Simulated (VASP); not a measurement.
# AlCo (Pm-3m) in VASP: relaxation of cell and atoms with LDA

Aim: the relaxation of cell and atoms of AlCo with LDA.

All numbers are computed with VASP 6.6.1; they aren't measurements. Logs are shortened: lines on timing, memory, paths and dates and some standing lists are left out, and cuts for length are marked.

**1. The cell of the first run**

It takes space group Pm-3m (No. 221, cubic). Conventional cell: a = 2.819 Å, b = 2.819 Å, c = 2.819 Å, α = 90.00°, β = 90.00°, γ = 90.00°. Al (site symmetry m-3m) has 8 Co at 2.44 Å and 6 Al at 2.82 Å within 3.2 Å. Within 3.2 Å of Co (site symmetry m-3m) lie 8 Al at 2.44 Å and 6 Co at 2.82 Å.

**2. Relaxation of cell and atoms, LDA**

INCAR

```
  PREC = Accurate
  ENCUT = 600
  EDIFF = 1E-7
  ISMEAR = -1
  SIGMA = 0.08
  LREAL = F
  LASPH = T
  NELM = 120
  ALGO = Normal
  ISIF = 3
  LWAVE = F
  LCHARG = F
  IBRION = 2
  NSW = 100
  EDIFFG = -0.002
  GGA_COMPAT = F
  NELMIN = 4
```

KPOINTS

```
Automatic mesh
0
Gamma
  12 12 12
```

POSCAR

```
AlCo
1.0
    2.8194032100      0.0000000000      0.0000000000
    0.0000000000      2.8194032100      0.0000000000
    0.0000000000      0.0000000000      2.8194032100
Al Co
1 1
Direct
    0.0000000000      0.0000000000      0.0000000000
    0.5000000000      0.5000000000      0.5000000000
```

Potentials or basis: VASP PAW LDA potentials, release 64 (Al, Co).

Launch:

```sh
$ cat potpaw_LDA.64/Al/POTCAR potpaw_LDA.64/Co/POTCAR > POTCAR
$ mpirun -np 1 vasp_std > vasp.out
```

OUTCAR:

```text
PREC = Accurate
   ENCUT = 600
   EDIFF = 1E-7
   ISMEAR = -1
   LREAL = F
   LASPH = T
   NELM = 120
   ISIF = 3
   IBRION = 2
   NSW = 100
   EDIFFG = -0.002
   NELMIN = 4

 ion  position               nearest neighbor table
   1  0.000  0.000  0.000-   2 2.44   2 2.44   2 2.44   2 2.44   2 2.44   2 2.44   2 2.44   2 2.44

   2  0.500  0.500  0.500-   1 2.44   1 2.44   1 2.44   1 2.44   1 2.44   1 2.44   1 2.44   1 2.44

  LATTYP: Found a simple cubic cell.
 ALAT       =     2.8194032100

  Lattice vectors:

 A1 = (   2.8194032100,   0.0000000000,   0.0000000000)
 A2 = (   0.0000000000,   2.8194032100,   0.0000000000)
 A3 = (   0.0000000000,   0.0000000000,   2.8194032100)

Analysis of symmetry for initial positions (statically):
=====================================================================
 Subroutine PRICEL returns:
 Original cell was already a primitive cell.

 Routine SETGRP: Setting up the symmetry group for a
 simple cubic supercell.

 Subroutine GETGRP returns: Found 48 space group operations
 (whereof 48 operations were pure point group operations)
 out of a pool of 48 trial point group operations.

The static configuration has the point symmetry O_h .

Analysis of symmetry for dynamics (positions and initial velocities):
=====================================================================
 Subroutine PRICEL returns:
 Original cell was already a primitive cell.

 Routine SETGRP: Setting up the symmetry group for a
 simple cubic supercell.

 Subroutine GETGRP returns: Found 48 space group operations
 (whereof 48 operations were pure point group operations)
 out of a pool of 48 trial point group operations.

The dynamic configuration has the point symmetry O_h .

 Subroutine INISYM returns: Found 48 space group operations
 (whereof 48 operations are pure point group operations),
 and found     1 'primitive' translations

----------------------------------------------------------------------------------------

                                     Primitive cell

  volume of cell :      22.4115

  direct lattice vectors                    reciprocal lattice vectors
     2.819403210  0.000000000  0.000000000     0.354684990  0.000000000  0.000000000
     0.000000000  2.819403210  0.000000000     0.000000000  0.354684990  0.000000000
     0.000000000  0.000000000  2.819403210     0.000000000  0.000000000  0.354684990

  length of vectors
     2.819403210  2.819403210  2.819403210     0.354684990  0.354684990  0.354684990

  position of ions in fractional coordinates (direct lattice)
     0.000000000  0.000000000  0.000000000
     0.500000000  0.500000000  0.500000000

  ion indices of the primitive-cell ions
   primitive index   ion index
                 1           1
                 2           2

----------------------------------------------------------------------------------------

 KPOINTS: Automatic mesh

Automatic generation of k-mesh.
 Grid dimensions read from file:
 generate k-points for:   12   12   12

 Generating k-lattice:

  Cartesian coordinates                     Fractional coordinates (reciprocal lattice)
     0.029557083  0.000000000  0.000000000     0.083333333  0.000000000  0.000000000
     0.000000000  0.029557083  0.000000000     0.000000000  0.083333333  0.000000000
     0.000000000  0.000000000  0.029557083     0.000000000  0.000000000  0.083333333

  Length of vectors
     0.029557083  0.029557083  0.029557083

  Shift w.r.t. Gamma in fractional coordinates (k-lattice)
     0.000000000  0.000000000  0.000000000

 Subroutine IBZKPT returns following result:
 ===========================================

 Found     84 irreducible k-points:

 Following reciprocal coordinates:
            Coordinates               Weight
  0.000000  0.000000  0.000000      1.000000
  0.083333  0.000000  0.000000      6.000000
  0.166667  0.000000  0.000000      6.000000
  0.250000  0.000000  0.000000      6.000000
  0.333333  0.000000  0.000000      6.000000
  0.416667  0.000000  0.000000      6.000000
[... 16 lines left out ...]
  0.333333  0.333333  0.000000     12.000000
  0.416667  0.333333  0.000000     24.000000
 [... further k-points ...]
   k-points           NKPTS =     84   k-points in BZ     NKDIM =     84   number of bands    NBANDS=     10
   number of dos      NEDOS =    301   number of ions     NIONS =      2
   total plane-waves  NPLWV =  13824
   dimension x,y,z NGX =    24 NGY =   24 NGZ =   24
   dimension x,y,z NGXF=    48 NGYF=   48 NGZF=   48
   ions per type =               1   1
   NGX,Y,Z   is equivalent  to a cutoff of  14.15, 14.15, 14.15 a.u.
   NGXF,Y,Z  is equivalent  to a cutoff of  28.30, 28.30, 28.30 a.u.
 SYSTEM =  unknown system
   PREC   = accura    normal or accurate (medium, high low for compatibility)
   ISTART =      0    job   : 0-new  1-cont  2-samecut
   ICHARG =      2    charge: 1-file 2-atom 10-const
   ISPIN  =      1    spin polarized calculation?
   LNONCOLLINEAR =      F non collinear calculations
   LSORBIT =      F    spin-orbit coupling
   LASPH  =      T    aspherical Exc in radial PAW
   ENCUT  =  600.0 eV  44.10 Ry    6.64 a.u.   5.63  5.63  5.63*2*pi/ulx,y,z
   NELM   =    120;   NELMIN=  4; NELMDL= -5     # of ELM steps
   EDIFF  = 0.1E-06   stopping-criterion for ELM
   LREAL  =      F    real-space projection
   EDIFFG = -.2E-02   stopping-criterion for IOM
   NSW    =    100    number of steps for IOM
   IBRION =      2    ionic relax: 0-MD 1-quasi-New 2-CG
   NFREE  =      1    steps in history (QN), initial steepest desc. (CG)
   ISIF   =      3    stress and relaxation
   ISYM   =      2    0-nonsym 1-usesym 2-fastsym
   POTIM  = 0.5000    time-step for ionic-motion
   TEBEG  =    0.0;   TEEND  =   0.0 temperature during run
   PSTRESS=    0.0 pullay stress
   NELECT =      12.0000    total number of electrons
   NUPDOWN=      -1.0000    fix difference up-down
   EMIN   =  10.00;   EMAX   =-10.00  energy-range for DOS
   EFERMI =   0.00;   METHOD = LEGACY
   ISMEAR =    -1;   SIGMA  =   0.08  broadening in eV -4-tet -1-fermi 0-gaus
   EFERMI_NEDOS =   21; number of points for ismear=-14 and -15
   IALGO  =     38    algorithm
   IMIX   =      4    mixing-type and parameters
     AMIX     =   0.40;   BMIX     =  1.00
     AMIX_MAG =   1.60;   BMIX_MAG =  1.00
  volume/ion in A,a.u.               =      11.21        75.62
  Fermi-wavevector in a.u.,A,eV,Ry     =   1.329366  2.512138 24.044423  1.767215
  Thomas-Fermi vector in A             =   2.458534
   LORBIT       =      0    0 simple, 1 ext, 2 COOP (PROOUT), +10 PAW based schemes
   GGA     = CA    functional components
   LHFCALC =     F    Hartree Fock is set to
   AEXX    =    0.0000 exact exchange contribution
   IVDW    =     0    specifies the selected vdW correction
   LEPSILON=     F    determine dielectric tensor
   LRPA    =     F    only Hartree local field effects (RPA)
 conjugate gradient relaxation of ions
 non-spin polarized calculation
  energy-cutoff  :      600.00
  volume of cell :       22.41
 maximum number of plane-waves:       768
 NGX is ok and might be reduce to    24

--------------------------------------- Ionic step        1  -------------------------------------------

 number of electron      11.9999996 magnetization

 Free energy of the ion-electron system (eV)
  ---------------------------------------------------
  ext. energy  EPLUGINS =         0.00000000
  ---------------------------------------------------
  free energy    TOTEN  =       -13.70890976 eV

  energy without entropy =      -13.69072025  energy(sigma->0) =      -13.69981501

------------------------ aborting loop because EDIFF is reached ----------------------------------------

  FORCE on cell =-STRESS in cart. coord.  units (eV):
  Direction    XX          YY          ZZ          XY          YZ          ZX
  --------------------------------------------------------------------------------------
  -------------------------------------------------------------------------------------
  Total       -0.7002356     -0.7002356     -0.7002356     -0.0000000     -0.0000000     -0.0000000
  in kB      -50.0591201    -50.0591201    -50.0591201     -0.0000000     -0.0000000     -0.0000000
  external PRESSURE =     -50.0591201 kB  Pullay stress =       0.0000000 kB
[... 57 lines left out ...]
  energy  without entropy=      -13.6919968089  energy(sigma->0) =      -13.70023957

--------------------------------------- Ionic step        3  -------------------------------------------

 number of electron      12.0000000 magnetization

 Free energy of the ion-electron system (eV)
  ---------------------------------------------------
  ext. energy  EPLUGINS =         0.00000000
  ---------------------------------------------------
  free energy    TOTEN  =       -13.71792251 eV

  energy without entropy =      -13.70060022  energy(sigma->0) =      -13.70926136

 E-fermi :  11.0631     XC(G=0): -12.7966

 val. band max:       11.0630800304   @ k =   0.4167   0.4167   0.0000
 cond. band min:      11.0898568666   @ k =   0.5000   0.4167   0.1667
 fundamental gap:      0.0267768362
 Fermi energy:        11.0631026208

 k-point     1 :       0.0000    0.0000    0.0000
  band No.  band energies     occupation
      1      -0.3126      2.00000
      2       7.8364      2.00000
      3       7.8364      2.00000
      4      10.2139      1.99995
      5      10.2139      1.99995
      6      10.2139      1.99995
      7      17.3293      0.00000
      8      17.3293      0.00000
      9      17.3293      0.00000
     10      20.1538      0.00000
[... 287 lines left out ...]
 k-point    24 :       0.4167    0.3333    0.0000
  band No.  band energies     occupation
      1       4.5513      2.00000
      2       6.7384      2.00000
      3       8.3687      2.00000
      4       8.9427      2.00000
      5       9.4747      2.00000
      6       9.6641      2.00000
      7      11.3054      0.09229
      8      14.7054      0.00000
      9      16.7491      0.00000
     10      23.2587      0.00000

 [... further k-points ...]

------------------------ aborting loop because EDIFF is reached ----------------------------------------

  FORCE on cell =-STRESS in cart. coord.  units (eV):
  Direction    XX          YY          ZZ          XY          YZ          ZX
  --------------------------------------------------------------------------------------
  -------------------------------------------------------------------------------------
  Total       -0.0032427     -0.0032427     -0.0032427     -0.0000000      0.0000000     -0.0000000
  in kB       -0.2377778     -0.2377778     -0.2377778     -0.0000000      0.0000000     -0.0000000
  external PRESSURE =      -0.2377778 kB  Pullay stress =       0.0000000 kB
[... 17 lines left out ...]
  FREE ENERGIE OF THE ION-ELECTRON SYSTEM (eV)
  ---------------------------------------------------
  free  energy   TOTEN  =       -13.7179225067 eV

  energy  without entropy=      -13.7006002194  energy(sigma->0) =      -13.70926136

 reached required accuracy - stopping structural energy minimisation
```

Wall time 36 s (1 thread of Intel Xeon 8481C, shared host); peak memory 0.15 GiB.

Results:

```yaml
Free_energy: -13.7179 eV
Relaxed_volume: 10.93 Å³/atom
Relaxed_cell: a = 2.796 Å, b = 2.796 Å, c = 2.796 Å, α = 90.00°, β = 90.00°, γ = 90.00°
Space_group_after_relaxing_to_0.1_Å: Pm-3m (No. 221)
Energy_gained_by_relaxing: 4.5 meV/atom
Ionic_steps: 3
Pressure_after_relaxing: 0.0 GPa
Band_gap_on_the_k_mesh: zero (bands 6 and 7 overlap by 2.72 eV)
```

The path:
| step | energy change (eV) | largest force (eV/Å) | pressure (GPa) | volume (Å³) |
| --- | --- | --- | --- | --- |
| 1 | 0.0000 | 0.0000 | -5.01 | 22.41 |
| 2 | 0.0004 | 0.0000 | 5.59 | 21.29 |
| 3 | -0.0090 | 0.0000 | -0.02 | 21.85 |

Final structure:
```
Al Co
1.0
     2.79566    0.00000    0.00000
     0.00000    2.79566    0.00000
     0.00000    0.00000    2.79566
Al Co
1 1
Cartesian
  0.0000 0.0000 0.0000
  1.3978 1.3978 1.3978
```

Caveat: the run has no spin polarisation. Spin polarisation is off, so any magnetic state and its effect on volume and gap are missing.

The gap in the log of VASP goes by the Fermi energy; the results here count the filled bands.